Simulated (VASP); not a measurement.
Wanted: the native input for a VASP 6.6.1 run.

```
Task                   : single point
Functional             : PBE
Potentials or basis    : VASP PAW PBE potentials, release 64 (Ti_sv, Si, Pd)
Cutoff                 : 500 eV
k mesh                 : 4 × 4 × 4
Occupations            : gaussian, width 0.2 eV
Spin                   : no spin polarisation
Dipole correction      : no
Further INCAR settings : ALGO = Normal; EDIFF = 1e-06; NBANDS = 33
```

The structure of Ti3SiPd lies in POSCAR:

```
Ti3SiPd
1.0
    4.7021687535      0.0000000000      0.0000000000
    0.0000000000      4.7021687535      0.0000000000
    0.0000000000      0.0000000000      4.7021687535
Ti Si Pd
3 1 1
Direct
    0.5000000000      0.0000000000      0.0000000000
    0.0000000000      0.0000000000      0.5000000000
    0.0000000000      0.5000000000      0.0000000000
    0.5000000000      0.5000000000      0.5000000000
    0.0000000000      0.0000000000      0.0000000000
```

The cell was generated, and may not be a known phase.

These files were run (other wordings do the same):

INCAR

```
SYSTEM = Ti3SiPd
ALGO     = Normal         ! electronic algorithm
EDIFF    = 1E-6           ! SCF threshold, eV
ENCUT    = 500            ! plane-wave cutoff, eV
GGA      = PE             ! functional
GGA_COMPAT= .False.      
ISIF     = 2              ! what is computed and relaxed
ISMEAR   = 0              ! smearing method
LASPH    = .True.         ! aspherical terms in the spheres
LCHARG   = .False.        ! write CHGCAR
LREAL    = .False.        ! projectors in reciprocal space
LWAVE    = .False.        ! write WAVECAR
NBANDS   = 33             ! bands
NELM     = 120            ! most SCF steps
PREC     = Accurate       ! precision mode
SIGMA    = 0.2            ! smearing width, eV
```

KPOINTS

```
k-points
0
Gamma
  4 4 4
  0 0 0
```

Potentials or basis: VASP PAW PBE potentials, release 64 (Ti_sv, Si, Pd).

Command:

```console
$ cat potpaw_PBE.64/Ti_sv/POTCAR potpaw_PBE.64/Si/POTCAR potpaw_PBE.64/Pd/POTCAR > POTCAR
$ mpirun -np 1 vasp_std > vasp.out
```

It gave:

The pressure is 0.2 GPa and the band gap on the k mesh is zero (bands 25 and 26 overlap by 0.80 eV).

Run time: 47 s on 1 thread of Intel(R) Xeon(R) Processor (Emerald Rapids), with other jobs on the host, peak memory 0.21 GiB.
